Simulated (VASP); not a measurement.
Set up this calculation in VASP 6.6.1, as the native input.

```yaml
Task: single point
Functional: PBEsol
Potentials_or_basis: VASP PAW PBE potentials, release 64 (Cu, Rh_pv, Au)
Cutoff: 600 eV
k_mesh: 2 × 2 × 2, shifted
Occupations: gaussian, width 0.1 eV
Spin: no spin polarisation
Dipole_correction: no
Further_INCAR_settings: ALGO = Normal; EDIFF = 1e-06; NBANDS = 156; ISYM = 0
```

The structure of Cu2Rh15Au3 lies in POSCAR:

```
Cu2Rh15Au3
1.0
   -5.7182734109      3.8039508813      1.8960486457
    5.7231205638      3.8140823244     -1.9017700730
   -1.9204821565     -3.8059373206     -5.7273461169
Cu Rh Au
2 15 3
Direct
    0.3516392784      0.4526087186      0.2949906103
    0.4006013890      0.8003686727      0.2062096971
    0.0621634173      0.3664500698      0.9033966955
    0.1047589549      0.6943669754      0.7988129140
    0.5414531896      0.8421809151      0.9035169645
    0.2035151839      0.4034190788      0.5957206718
    0.2485346754      0.7399901698      0.4932245877
    0.6452101512      0.5490901296      0.6951775730
    0.6881570023      0.8878534861      0.5899566318
    0.3056793336      0.1043244543      0.3975232785
    0.7551850853      0.2515235076      0.4976676726
    0.7922985515      0.5945094164      0.3975491598
    0.8408048371      0.9452128968      0.2994699806
    0.4597610424      0.1505043190      0.1123362611
    0.5067034087      0.5128173625      0.0082242486
    0.9063876373      0.3110820234      0.2089149619
    0.9574491631      0.6527282611      0.1076037076
    0.1503807481      0.0509882017      0.6992380559
    0.6062199165      0.2003429111      0.8021573707
    0.0017004256      1.0056862864      1.0047911282
```

These files were run (other wordings do the same):

INCAR

```
SYSTEM = Cu2Rh15Au3
ALGO     = Normal         ! electronic algorithm
EDIFF    = 1E-6           ! SCF threshold, eV
ENCUT    = 600            ! plane-wave cutoff, eV
GGA      = PS             ! functional
GGA_COMPAT= .False.      
ISIF     = 2              ! what is computed and relaxed
ISMEAR   = 0              ! smearing method
ISYM     = 0            
LASPH    = .True.         ! aspherical terms in the spheres
LCHARG   = .True.         ! write CHGCAR
LELF     = .True.         ! ELF
LREAL    = .False.        ! projectors in reciprocal space
LVHAR    = .True.       
LWAVE    = .False.        ! write WAVECAR
NBANDS   = 156            ! bands
NELM     = 120            ! most SCF steps
PREC     = Accurate       ! precision mode
SIGMA    = 0.1            ! smearing width, eV
```

KPOINTS

```
Automatic mesh
0
Gamma
  2 2 2
  0.5 0.5 0.5
```

Potentials or basis: VASP PAW PBE potentials, release 64 (Cu, Rh_pv, Au).

The run is started by

```bash
$ cat potpaw_PBE.64/Cu/POTCAR potpaw_PBE.64/Rh_pv/POTCAR potpaw_PBE.64/Au/POTCAR > POTCAR
$ mpirun -np 1 vasp_std > vasp.out
```

Results of the run:

| Item | Value |
| --- | --- |
| Pressure | -0.1 GPa |
| Largest force | 0.044 eV/Å |
| Band gap on the k mesh | zero (bands 140 and 141 overlap by 0.06 eV) |

Caveat: the k points lie up to 0.55 Å⁻¹ apart; the PAW data sets were made with another functional, which shifts forces and pressure a little; spin-orbit coupling is left out, which moves the levels of the heavy elements.

Run time: 17 min on 1 thread of Oxide Virtual Turin-like Processor, on a shared host, peak memory 0.54 GiB.
